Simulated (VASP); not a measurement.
# Au (Cmcm) in VASP: further runs, part 2 of 2

VASP 6.6.1. The steps go on from the part before.

## (4) Single point, PBEsol (atom 1 (Au) moved by (+0.000, +0.150) A along x and y)

The input, INCAR:

```
SYSTEM = Au
PREC     = Accurate       ! precision mode
ENCUT    = 520            ! plane-wave cutoff, eV
EDIFF    = 1E-6           ! SCF threshold, eV
ISMEAR   = 0              ! smearing method
SIGMA    = 0.15           ! smearing width, eV
LREAL    = .FALSE.        ! projectors in reciprocal space
LASPH    = .TRUE.         ! aspherical terms in the spheres
NELM     = 100            ! most SCF steps
ALGO     = Fast           ! electronic algorithm
ISIF     = 2              ! what is computed and relaxed
LWAVE    = .FALSE.        ! write WAVECAR
LCHARG   = .TRUE.         ! write CHGCAR
GGA      = PS             ! functional
LELF     = .TRUE.         ! ELF
LVHAR    = .TRUE.       
NBANDS   = 18             ! bands
```

The input, KPOINTS:

```
Automatic mesh
0
G
  20 20 10
  0 0 0
```

The input, POSCAR:

```
Au
1.0
    1.4113099650     -2.5559330250      0.0000000000
    1.4113099650      2.5559330250      0.0000000000
    0.0000000000      0.0000000000      4.8931696100
Au
2
Direct
    0.6359844781      0.3640155219      0.2500000000
    0.3346720300      0.6653279700      0.7500000000
```

Potentials or basis: VASP PAW PBE potentials, release 64 (Au).

On the command line:

```
$ cat potpaw_PBE.64/Au/POTCAR > POTCAR
$ mpirun -np 1 vasp_std > vasp.out
```

OUTCAR:

```text
SYSTEM = Au
   PREC = Accurate
   ENCUT = 520
   EDIFF = 1E-6
   ISMEAR = 0
   LREAL = .FALSE.
   LASPH = .TRUE.
   NELM = 100
   ISIF = 2
   GGA = PS

 ion  position               nearest neighbor table
   1  0.636  0.364  0.250-   2 2.89   2 2.89   2 3.00   2 3.00   2 3.00   2 3.00
   2  0.335  0.665  0.750-   1 2.89   1 2.89   1 3.00   1 3.00   1 3.00   1 3.00

  LATTYP: Found a base centered orthorhombic cell.
 ALAT       =     2.8226199300
 B/A-ratio  =     1.8110359088
 C/A-ratio  =     1.7335559627

  Lattice vectors:

 A1 = (   1.4113099650,  -2.5559330250,   0.0000000000)
 A2 = (   1.4113099650,   2.5559330250,   0.0000000000)
 A3 = (   0.0000000000,   0.0000000000,   4.8931696100)

Analysis of symmetry for initial positions (statically):
=====================================================================
 Subroutine PRICEL returns:
 Original cell was already a primitive cell.

 Routine SETGRP: Setting up the symmetry group for a
 base centered orthorhombic supercell.

 Subroutine GETGRP returns: Found  8 space group operations
 (whereof  2 operations were pure point group operations)
 out of a pool of  8 trial point group operations.

The static configuration has the point symmetry C_1h.
[... 165 lines left out ...]
 E-fermi :   8.6654     XC(G=0): -12.6756

 val. band max:        8.6647994147   @ k =  -0.1000   0.0500   0.0000
 cond. band min:       8.6678894309   @ k =   0.5000   0.0500   0.2000
 fundamental gap:      0.0030900161
 Fermi energy:         8.6653557148

 k-point     1 :       0.0000    0.0000    0.0000
  band No.  band energies     occupation
      1      -0.8517      2.00000
      2       1.5665      2.00000
      3       3.8472      2.00000
      4       3.9762      2.00000
      5       4.4970      2.00000
      6       4.6342      2.00000
[... 481 lines left out ...]
      5       4.4157      2.00000
      6       4.4345      2.00000
[... 10 lines left out ...]
     17      22.7711      0.00000
     18      24.4835      0.00000

 [... further k-points ...]

------------------------ aborting loop because EDIFF is reached ----------------------------------------

  FORCE on cell =-STRESS in cart. coord.  units (eV):
  Direction    XX          YY          ZZ          XY          YZ          ZX
  --------------------------------------------------------------------------------------
  -------------------------------------------------------------------------------------
  Total       -0.9710605     -1.2753866     -1.3232144      0.0000000      0.0000000      0.0000000
  in kB      -44.0721984    -57.8842323    -60.0549292      0.0000000      0.0000000      0.0000000
  external PRESSURE =     -54.0037867 kB  Pullay stress =       0.0000000 kB

 VOLUME and BASIS-vectors are now :
 -----------------------------------------------------------------------------
  energy-cutoff  :      520.00
  volume of cell :       35.30
      direct lattice vectors                 reciprocal lattice vectors
     1.411309965 -2.555933025  0.000000000     0.354280783 -0.195623279  0.000000000
     1.411309965  2.555933025  0.000000000     0.354280783  0.195623279  0.000000000
     0.000000000  0.000000000  4.893169610     0.000000000  0.000000000  0.204366511

 POSITION                                       TOTAL-FORCE (eV/Angst)
 -----------------------------------------------------------------------------------
      1.41131     -0.69513      1.22329         0.000000     -0.073885      0.000000
      1.41131      0.84513      3.66988         0.000000      0.073885      0.000000
 -----------------------------------------------------------------------------------
    total drift:                               -0.000000      0.000002     -0.000000

  FREE ENERGIE OF THE ION-ELECTRON SYSTEM (eV)
  ---------------------------------------------------
  free  energy   TOTEN  =        -7.8028532604 eV

  energy  without entropy=       -7.7957382599  energy(sigma->0) =       -7.79929576
```

stdout:

```text
POSCAR found type information on POSCAR Au
 POSCAR found :  1 types and       2 ions
 scaLAPACK will be used
 -----------------------------------------------------------------------------
|                                                                             |
|                                                                             |
|     You enforced a specific xc type in the INCAR file but a different       |
|     I HOPE YOU KNOW WHAT YOU ARE DOING!                                     |
|                                                                             |
 -----------------------------------------------------------------------------

 LDA part: xc-table for (Slater+PW92), standard interpolation
 POSCAR, INCAR and KPOINTS ok, starting setup
 FFT: planning ... GRIDC
 FFT: planning ... GRID_SOFT
 FFT: planning ... GRID
 WAVECAR not read
 entering main loop
```

Wall time 3.4 min (1 thread of Intel Xeon Platinum 8488C (Sapphire Rapids), shared host); peak memory 0.44 GiB.

What came out:

- Free energy: -7.8029 eV
- Pressure: -5.4 GPa
- Largest force: 0.074 eV/Å
- Band gap on the k mesh: zero (bands 11 and 12 overlap by 6.34 eV)

Forces on the atoms (eV/Å):
```
Au   0.000 -0.074  0.000
Au   0.000  0.074  0.000
```

Caveat: the cell differs from its parent crystal (atom 1 (Au) moved by (+0.000, +0.150) A along x and y); the cell stands under tension; the PAW data sets were made with another functional, which shifts forces and pressure a little; spin-orbit coupling is left out, which moves the levels of the heavy elements.

## (5) Overview

```tsv
cell	gap on the mesh (eV)	pressure (GPa)	largest force (eV/Å)
as given, atomic positions A	none	-4.7	0.04
as given, atomic positions B	none	-4.8	0.21
as given, atomic positions C	none	-5.4	0.07
```

Alike in all rows: task single point; level PBEsol; potentials or basis VASP PAW PBE potentials, release 64 (Au); no spin polarisation; k mesh 20 × 20 × 10; cutoff (eV) 520; smearing gaussian 0.15 eV.

Caveats: the cell stands under tension; the PAW data sets were made with another functional, which shifts forces and pressure a little; spin-orbit coupling is left out, which moves the levels of the heavy elements.

Total energies depend on the potentials used, so only differences within one code and one set of settings carry meaning.

The gap in the log of VASP goes by the Fermi energy; the results here count the filled bands.